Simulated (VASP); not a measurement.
# BaBi (Fd-3m) in VASP: relaxation of cell and atoms with PBE

Aim: the relaxation of cell and atoms of BaBi with PBE.

All numbers are computed with VASP 6.6.1; they aren't measurements. Logs are shortened: lines on timing, memory, paths and dates and some standing lists are left out, and cuts for length are marked.

### Step 1. The cell of the first run

Symmetry: Fd-3m, No. 227, cubic system. Conventional cell: a = 8.380 Å, b = 8.380 Å, c = 8.380 Å, α = 90.00°, β = 90.00°, γ = 90.00°. Within 4.8 Å of Ba (site symmetry -43m) lie 4 Ba at 3.63 Å and 10 Bi at 3.63 to 4.19 Å. Within 4.8 Å of Bi (site symmetry -43m) lie 10 Ba at 3.63 to 4.19 Å and 4 Bi at 3.63 Å.

### Step 2. Relaxation of cell and atoms, PBE

INCAR reads:

```
ALGO = Fast ; EDIFF = 1E-6
EDIFFG = -0.01 ; ENCUT = 600
GGA = PE ; IBRION = 2
ISIF = 3 ; ISMEAR = 0
LASPH = T ; LCHARG = F
LREAL = F ; LWAVE = F
NELM = 100 ; NSW = 100
PREC = Accurate ; SIGMA = 0.1
```

KPOINTS reads:

```
k-points
0
Gamma
  10 10 10
```

POSCAR reads:

```
BaBi
1.0
    0.0000000000      4.1898368583      4.1898368583
    4.1898368583      0.0000000000      4.1898368583
    4.1898368583      4.1898368583      0.0000000000
Ba Bi
2 2
Direct
    0.5000000000      0.5000000000      0.5000000000
    0.7500000000      0.7500000000      0.7500000000
    0.0000000000      0.0000000000      0.0000000000
    0.2500000000      0.2500000000      0.2500000000
```

Potentials or basis: VASP PAW PBE potentials, release 64 (Ba_sv, Bi_d).

Launch:

```
$ cat potpaw_PBE.64/Ba_sv/POTCAR potpaw_PBE.64/Bi_d/POTCAR > POTCAR
$ mpirun -np 1 vasp_std > vasp.out
```

OUTCAR:

```text
EDIFF = 1E-6
   EDIFFG = -0.01
   ENCUT = 600
   GGA = PE
   IBRION = 2
   ISIF = 3
   ISMEAR = 0
   LASPH = T
   LREAL = F
   NELM = 100
   NSW = 100
   PREC = Accurate

 ion  position               nearest neighbor table
   1  0.500  0.500  0.500-   4 3.63   4 3.63   4 3.63   2 3.63   4 3.63   2 3.63   2 3.63   2 3.63
                             3 4.19   3 4.19   3 4.19   3 4.19   3 4.19   3 4.19
   2  0.750  0.750  0.750-   1 3.63   1 3.63   1 3.63   1 3.63   3 3.63   3 3.63   3 3.63   3 3.63
                             4 4.19   4 4.19   4 4.19   4 4.19   4 4.19   4 4.19
   3  0.000  0.000  0.000-   2 3.63   2 3.63   2 3.63   2 3.63   4 3.63   4 3.63   4 3.63   4 3.63
                             1 4.19   1 4.19   1 4.19   1 4.19   1 4.19   1 4.19
   4  0.250  0.250  0.250-   3 3.63   3 3.63   3 3.63   1 3.63   3 3.63   1 3.63   1 3.63   1 3.63
                             2 4.19   2 4.19   2 4.19   2 4.19   2 4.19   2 4.19

  LATTYP: Found a face centered cubic cell.
 ALAT       =     8.3796737166

  Lattice vectors:

 A1 = (   0.0000000000,   4.1898368583,   4.1898368583)
 A2 = (   4.1898368583,   0.0000000000,   4.1898368583)
 A3 = (   4.1898368583,   4.1898368583,   0.0000000000)

Analysis of symmetry for initial positions (statically):
=====================================================================
 Subroutine PRICEL returns:
 Original cell was already a primitive cell.

 Routine SETGRP: Setting up the symmetry group for a
 face centered cubic supercell.

 Subroutine GETGRP returns: Found 48 space group operations
 (whereof 24 operations were pure point group operations)
 out of a pool of 48 trial point group operations.

The static configuration has the point symmetry T_d .
 The point group associated with its full space group is O_h .

Analysis of symmetry for dynamics (positions and initial velocities):
=====================================================================
 Subroutine PRICEL returns:
 Original cell was already a primitive cell.

 Routine SETGRP: Setting up the symmetry group for a
 face centered cubic supercell.

 Subroutine GETGRP returns: Found 48 space group operations
 (whereof 24 operations were pure point group operations)
 out of a pool of 48 trial point group operations.

The dynamic configuration has the point symmetry T_d .
 The point group associated with its full space group is O_h .

 Subroutine INISYM returns: Found 48 space group operations
 (whereof 24 operations are pure point group operations),
 and found     1 'primitive' translations

----------------------------------------------------------------------------------------

                                     Primitive cell

  volume of cell :     147.1029

  direct lattice vectors                    reciprocal lattice vectors
     0.000000000  4.189836858  4.189836858    -0.119336389  0.119336389  0.119336389
     4.189836858  0.000000000  4.189836858     0.119336389 -0.119336389  0.119336389
     4.189836858  4.189836858  0.000000000     0.119336389  0.119336389 -0.119336389

  length of vectors
     5.925324109  5.925324109  5.925324109     0.206696688  0.206696688  0.206696688

  position of ions in fractional coordinates (direct lattice)
     0.500000000  0.500000000  0.500000000
     0.750000000  0.750000000  0.750000000
     0.000000000  0.000000000  0.000000000
     0.250000000  0.250000000  0.250000000

  ion indices of the primitive-cell ions
   primitive index   ion index
                 1           1
                 2           2
                 3           3
                 4           4

----------------------------------------------------------------------------------------

 KPOINTS: k-points

Automatic generation of k-mesh.
 Grid dimensions read from file:
 generate k-points for:   10   10   10

 Generating k-lattice:

  Cartesian coordinates                     Fractional coordinates (reciprocal lattice)
    -0.011933639  0.011933639  0.011933639     0.100000000  0.000000000  0.000000000
     0.011933639 -0.011933639  0.011933639     0.000000000  0.100000000  0.000000000
     0.011933639  0.011933639 -0.011933639     0.000000000  0.000000000  0.100000000

  Length of vectors
     0.020669669  0.020669669  0.020669669

  Shift w.r.t. Gamma in fractional coordinates (k-lattice)
     0.000000000  0.000000000  0.000000000

 Subroutine IBZKPT returns following result:
 ===========================================

 Found     47 irreducible k-points:

 Following reciprocal coordinates:
            Coordinates               Weight
  0.000000  0.000000  0.000000      1.000000
  0.100000  0.000000  0.000000      8.000000
  0.200000  0.000000  0.000000      8.000000
  0.300000  0.000000  0.000000      8.000000
  0.400000  0.000000  0.000000      8.000000
  0.500000  0.000000  0.000000      4.000000
[... 16 lines left out ...]
  0.300000  0.300000  0.000000      6.000000
  0.400000  0.300000  0.000000     24.000000
 [... further k-points ...]
   k-points           NKPTS =     47   k-points in BZ     NKDIM =     47   number of bands    NBANDS=     30
   number of dos      NEDOS =    301   number of ions     NIONS =      4
   total plane-waves  NPLWV = 110592
   dimension x,y,z NGX =    48 NGY =   48 NGZ =   48
   dimension x,y,z NGXF=    96 NGYF=   96 NGZF=   96
   ions per type =               2   2
   NGX,Y,Z   is equivalent  to a cutoff of  13.47, 13.47, 13.47 a.u.
   NGXF,Y,Z  is equivalent  to a cutoff of  26.93, 26.93, 26.93 a.u.
 SYSTEM =  unknown system
   PREC   = accura    normal or accurate (medium, high low for compatibility)
   ISTART =      0    job   : 0-new  1-cont  2-samecut
   ICHARG =      2    charge: 1-file 2-atom 10-const
   ISPIN  =      1    spin polarized calculation?
   LNONCOLLINEAR =      F non collinear calculations
   LSORBIT =      F    spin-orbit coupling
   LASPH  =      T    aspherical Exc in radial PAW
   ENCUT  =  600.0 eV  44.10 Ry    6.64 a.u.  11.83 11.83 11.83*2*pi/ulx,y,z
   NELM   =    100;   NELMIN=  2; NELMDL= -5     # of ELM steps
   EDIFF  = 0.1E-05   stopping-criterion for ELM
   LREAL  =      F    real-space projection
   EDIFFG = -.1E-01   stopping-criterion for IOM
   NSW    =    100    number of steps for IOM
   IBRION =      2    ionic relax: 0-MD 1-quasi-New 2-CG
   NFREE  =      1    steps in history (QN), initial steepest desc. (CG)
   ISIF   =      3    stress and relaxation
   ISYM   =      2    0-nonsym 1-usesym 2-fastsym
   POTIM  = 0.5000    time-step for ionic-motion
   TEBEG  =    0.0;   TEEND  =   0.0 temperature during run
   PSTRESS=    0.0 pullay stress
   NELECT =      50.0000    total number of electrons
   NUPDOWN=      -1.0000    fix difference up-down
   EMIN   =  10.00;   EMAX   =-10.00  energy-range for DOS
   EFERMI =   0.00;   METHOD = LEGACY
   ISMEAR =     0;   SIGMA  =   0.10  broadening in eV -4-tet -1-fermi 0-gaus
   EFERMI_NEDOS =   21; number of points for ismear=-14 and -15
   IALGO  =     68    algorithm
   IMIX   =      4    mixing-type and parameters
     AMIX     =   0.40;   BMIX     =  1.00
     AMIX_MAG =   1.60;   BMIX_MAG =  1.00
  volume/ion in A,a.u.               =      36.78       248.17
  Fermi-wavevector in a.u.,A,eV,Ry     =   1.142504  2.159019 17.759893  1.305315
  Thomas-Fermi vector in A             =   2.279202
   LORBIT       =      0    0 simple, 1 ext, 2 COOP (PROOUT), +10 PAW based schemes
   GGA     = PE    functional components
   LHFCALC =     F    Hartree Fock is set to
   AEXX    =    0.0000 exact exchange contribution
   IVDW    =     0    specifies the selected vdW correction
   LEPSILON=     F    determine dielectric tensor
   LRPA    =     F    only Hartree local field effects (RPA)
 conjugate gradient relaxation of ions
 non-spin polarized calculation
 RMM-DIIS sequential band-by-band and
 Gauss-broadening in eV      SIGMA  =   0.10
  energy-cutoff  :      600.00
  volume of cell :      147.10
 maximum number of plane-waves:      4957
   NGX = 23   NGY = 23   NGZ = 23

--------------------------------------- Ionic step        1  -------------------------------------------

 number of electron      49.9999997 magnetization

 Free energy of the ion-electron system (eV)
  ---------------------------------------------------
  ext. energy  EPLUGINS =         0.00000000
  ---------------------------------------------------
  free energy    TOTEN  =       -13.21181543 eV

  energy without entropy =      -13.19318396  energy(sigma->0) =      -13.20249970

------------------------ aborting loop because EDIFF is reached ----------------------------------------

  FORCE on cell =-STRESS in cart. coord.  units (eV):
  Direction    XX          YY          ZZ          XY          YZ          ZX
  --------------------------------------------------------------------------------------
  -------------------------------------------------------------------------------------
  Total        1.5213616      1.5213616      1.5213616      0.0000000      0.0000000      0.0000000
  in kB       16.5699685     16.5699685     16.5699685      0.0000000      0.0000000      0.0000000
  external PRESSURE =      16.5699685 kB  Pullay stress =       0.0000000 kB

 VOLUME and BASIS-vectors are now :
 -----------------------------------------------------------------------------
  energy-cutoff  :      600.00
  volume of cell :      147.10
      direct lattice vectors                 reciprocal lattice vectors
     0.000000000  4.189836858  4.189836858    -0.119336389  0.119336389  0.119336389
     4.189836858  0.000000000  4.189836858     0.119336389 -0.119336389  0.119336389
     4.189836858  4.189836858  0.000000000     0.119336389  0.119336389 -0.119336389

 POSITION                                       TOTAL-FORCE (eV/Angst)
 -----------------------------------------------------------------------------------
      4.18984      4.18984      4.18984        -0.000000     -0.000000     -0.000000
      6.28476      6.28476      6.28476        -0.000000      0.000000     -0.000000
      0.00000      0.00000      0.00000         0.000000      0.000000      0.000000
      2.09492      2.09492      2.09492        -0.000000     -0.000000     -0.000000
 -----------------------------------------------------------------------------------
    total drift:                               -0.000000     -0.000000     -0.000000

  FREE ENERGIE OF THE ION-ELECTRON SYSTEM (eV)
  ---------------------------------------------------
  free  energy   TOTEN  =       -13.2118154263 eV

  energy  without entropy=      -13.1931839642  energy(sigma->0) =      -13.20249970

--------------------------------------- Ionic step        2  -------------------------------------------

 number of electron      50.0000011 magnetization

 Free energy of the ion-electron system (eV)
  ---------------------------------------------------
  ext. energy  EPLUGINS =         0.00000000
  ---------------------------------------------------
  free energy    TOTEN  =       -13.25178804 eV

  energy without entropy =      -13.23207746  energy(sigma->0) =      -13.24193275

 E-fermi :   4.7116     XC(G=0):  -9.1465

 val. band max:        4.6955259679   @ k =   0.3000   0.0000   0.0000
 cond. band min:       4.7150067105   @ k =  -0.4000   0.4000   0.1000
 fundamental gap:      0.0194807426
 Fermi energy:         4.7116371430

 k-point     1 :       0.0000    0.0000    0.0000
  band No.  band energies     occupation
      1     -24.1314      2.00000
      2     -23.8854      2.00000
      3     -17.5777      2.00000
      4     -17.5777      2.00000
      5     -17.5777      2.00000
      6     -17.5646      2.00000
[... 22 lines left out ...]
     29       5.6429      0.00000
     30       7.6317      0.00000
[... 728 lines left out ...]
  band No.  band energies     occupation
      1     -24.0638      2.00000
      2     -23.9549      2.00000
      3     -17.5832      2.00000
      4     -17.5829      2.00000
      5     -17.5698      2.00000
      6     -17.5554      2.00000
[... 22 lines left out ...]
     29       6.5320      0.00000
     30       7.0520      0.00000

 [... further k-points ...]

------------------------ aborting loop because EDIFF is reached ----------------------------------------

  FORCE on cell =-STRESS in cart. coord.  units (eV):
  Direction    XX          YY          ZZ          XY          YZ          ZX
  --------------------------------------------------------------------------------------
  -------------------------------------------------------------------------------------
  Total       -0.0256392     -0.0256392     -0.0256392      0.0000000      0.0000000     -0.0000000
  in kB       -0.2644264     -0.2644264     -0.2644264      0.0000000      0.0000000     -0.0000000
  external PRESSURE =      -0.2644264 kB  Pullay stress =       0.0000000 kB

 VOLUME and BASIS-vectors are now :
 -----------------------------------------------------------------------------
  energy-cutoff  :      600.00
  volume of cell :      155.35
      direct lattice vectors                 reciprocal lattice vectors
     0.000000000  4.266714624  4.266714624    -0.117186183  0.117186183  0.117186183
     4.266714624 -0.000000000  4.266714624     0.117186183 -0.117186183  0.117186183
     4.266714624  4.266714624 -0.000000000     0.117186183  0.117186183 -0.117186183

 POSITION                                       TOTAL-FORCE (eV/Angst)
 -----------------------------------------------------------------------------------
      4.26671      4.26671      4.26671        -0.000000     -0.000000     -0.000000
      6.40007      6.40007      6.40007         0.000000      0.000000      0.000000
      4.26671      4.26671     -0.00000         0.000000      0.000000      0.000000
      2.13336      2.13336      2.13336        -0.000000     -0.000000     -0.000000
 -----------------------------------------------------------------------------------
    total drift:                               -0.000000      0.000000     -0.000000

  FREE ENERGIE OF THE ION-ELECTRON SYSTEM (eV)
  ---------------------------------------------------
  free  energy   TOTEN  =       -13.2517880364 eV

  energy  without entropy=      -13.2320774606  energy(sigma->0) =      -13.24193275

 reached required accuracy - stopping structural energy minimisation
```

Run time: 21 min. Hardware: 1 thread of Intel Xeon 8259CL, shared host; peak memory 0.48 GiB.

What came out:

- Free energy: -13.2518 eV
- Relaxed volume: 38.84 Å³/atom
- Relaxed cell: a = 6.034 Å, b = 6.034 Å, c = 6.034 Å, α = 60.00°, β = 60.00°, γ = 60.00°
- Space group after relaxing (to 0.1 Å): Fd-3m (No. 227)
- Energy gained by relaxing: 10.0 meV/atom
- Ionic steps: 2
- Pressure after relaxing: 0.0 GPa
- Band gap on the k mesh: zero (bands 25 and 26 overlap by 1.65 eV)

Step by step:
```
step  energy change (eV)  largest force (eV/Å)  pressure (GPa)  volume (Å³)
   1              0.0000                0.0000            1.66       147.10
   2             -0.0400                0.0000           -0.03       155.35
```

Final structure:
```xyz
4
Lattice="0.0000 4.2667 4.2667 4.2667 0.0000 4.2667 4.2667 4.2667 0.0000" Properties=species:S:1:pos:R:3 pbc="T T T"
Ba    4.2667    4.2667    4.2667
Ba    6.4001    6.4001    6.4001
Bi    4.2667    4.2667    0.0000
Bi    2.1334    2.1334    2.1334
```

Caveat: spin-orbit coupling is left out, which moves the levels of the heavy elements.
